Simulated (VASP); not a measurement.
The system is NbC.

```
Nb C
1.0
     0.00000    2.24248    2.24248
     2.24248    0.00000    2.24248
     2.24248    2.24248    0.00000
Nb C
1 1
Cartesian
  0.0000 0.0000 0.0000
  2.2425 2.2425 2.2425
```

Base run:

```yaml
Program: VASP 6.6.1
Functional: PBE
Potentials_or_basis: VASP PAW PBE potentials, release 64 (Nb_sv, C)
Cutoff: 600 eV
k_mesh: 14 × 14 × 14
Occupations: fermi-dirac, width 0.025 eV
Spin: non-collinear spin, zero start, spin-orbit coupling
Starting_moments: "[[0.0, 0.0, 0.0], [0.0, 0.0, 0.0]] μB"
```

Its results: pressure -0.5 GPa; net moment 0.00 μB per cell.

**Question.** The run is repeated on the same cell with these changes: occupations from fermi-dirac, width 0.025 eV to gaussian, width 0.05 eV; dispersion from none to D4. What comes out?

**Answer.** Pressure -5.6 GPa; net moment 0.00 μB per cell.

Caveats: the cell stands under tension (at least some runs).

Time and hardware: of two timed runs behind this (inputs of 2 atoms), the shorter took 8.2 min of wall time and the longer 8.7 min, on one MPI rank of virtual AMD Turin. The hosts were shared with other jobs, which can slow a run.
